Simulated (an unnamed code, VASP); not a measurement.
Two plane-wave programs on GaAs3

File INCAR:

```
SYSTEM = GaAs3
ALGO     = Normal         ! electronic algorithm
EDIFF    = 1E-6           ! SCF threshold, eV
EDIFFG   = -0.04          ! ionic threshold
ENCUT    = 600            ! plane-wave cutoff, eV
GGA      = PE             ! functional
IBRION   = 2              ! ionic algorithm
ISIF     = 3              ! what is computed and relaxed
ISMEAR   = 0              ! smearing method
LASPH    = .TRUE.         ! aspherical terms in the spheres
LCHARG   = .FALSE.        ! write CHGCAR
LREAL    = .FALSE.        ! projectors in reciprocal space
LWAVE    = .FALSE.        ! write WAVECAR
NELM     = 60             ! most SCF steps
NSW      = 90             ! ionic steps
PREC     = Accurate       ! precision mode
SIGMA    = 0.1            ! smearing width, eV
```

Contents of KPOINTS:

```
k-points
0
G
  3 3 4
  0 0 0
```

Contents of POSCAR:

```
GaAs3
1.0
    5.7784933900      0.0000000000      0.0000000000
   -2.8892467000      5.0043220800      0.0000000000
    0.0000000000      0.0000000000      5.3797156800
Ga As
2 6
Direct
    0.3333333300      0.6666666700      0.5000000000
    0.6666666700      0.3333333300      0.5000000000
    0.3108499900      0.0000000000      0.2228000000
    0.0000000000      0.3108499900      0.2228000000
    0.6891500100      0.6891500100      0.2228000000
    0.0000000000      0.6891500100      0.7772000000
    0.6891500100      0.0000000000      0.7772000000
    0.3108499900      0.3108499900      0.7772000000
```

Input for the unnamed code:

```yaml
crystal:
  lattice:
    - [5.77849339, 0.0, 0.0]
    - [-2.8892467, 5.00432208, 0.0]
    - [0.0, 0.0, 5.37971568]
  atoms:
    - { symbol: Ga, position: [0.33333333, 0.66666667, 0.5] }
    - { symbol: Ga, position: [0.66666667, 0.33333333, 0.5] }
    - { symbol: As, position: [0.31084999, 0.0, 0.2228] }
    - { symbol: As, position: [0.0, 0.31084999, 0.2228] }
    - { symbol: As, position: [0.68915001, 0.68915001, 0.2228] }
    - { symbol: As, position: [0.0, 0.68915001, 0.7772] }
    - { symbol: As, position: [0.68915001, 0.0, 0.7772] }
    - { symbol: As, position: [0.31084999, 0.31084999, 0.7772] }
basis:
  ecutwfc: 420
kpoints:
  mp_grid: { grid: [3, 3, 4] }
hamiltonian:
  xc: pbe
scf:
  occupations: { method: gaussian, width: 0.1 }
  lower_state_search: "off"
output:
  forces: true
  stress: true
  eigenvalues: true
relax:
  adjacent_minimum: "off"
  f_tol: 0.04
  max_steps: 70
  cell: { stress_tol: 0.4 }
```

Change from the starting cell: species swapped into the Ag3O type (P-31m, No. 162).

Alike in both runs: task relaxation of cell and atoms; functional PBE; k mesh 3 × 3 × 4; occupations gaussian, width 0.1 eV; no spin polarisation.

```csv
,VASP,unnamed code
version,VASP 6.6.1,unnamed code
potentials or method,"VASP PAW PBE potentials, release 64 (Ga_d, As), cutoff 600 eV","scalar-relativistic, plane waves, PAW"
valence electrons in the cell,56,116
```

The unnamed code gave:

| Property | Result |
| --- | --- |
| gap on the k mesh at the Fermi level, each at its own relaxed structure (eV) | none |
| relaxed volume (Å³/atom) | 23.21 |
| relaxed cell length with the largest relative difference (Å) | 6.607 |

Q: What did VASP give for the same quantities?

A: gap on the k mesh at the Fermi level, each at its own relaxed structure (eV): none; relaxed volume (Å³/atom): 23.14; relaxed cell length with the largest relative difference (Å): 6.599.

A gap of «none» marks a metal or a gap that the smearing closes. VASP's potentials hold 56 valence electrons a cell and the unnamed code's 116, so a difference there can come from the potentials and not from the codes.

The k mesh is coarse, so the values compare programs but aren't converged. Noted on VASP's run: the volume moved by over 15 %.

Time and hardware:

- unnamed code: 97 s of wall time on 1 thread of an Intel Xeon Platinum 8259CL (Skylake/Cascade Lake), started by `dft run input.yaml --threads 1 --pin off --max-ram 2560MiB --backend cpu --events-out ev --progress --plain --runs-dir out`.

Each run was timed once on a shared host, so it is rough. The unnamed code's time covers its whole relaxation, of 11 steps. The unnamed code was a development build. These times show the scale of the cost.
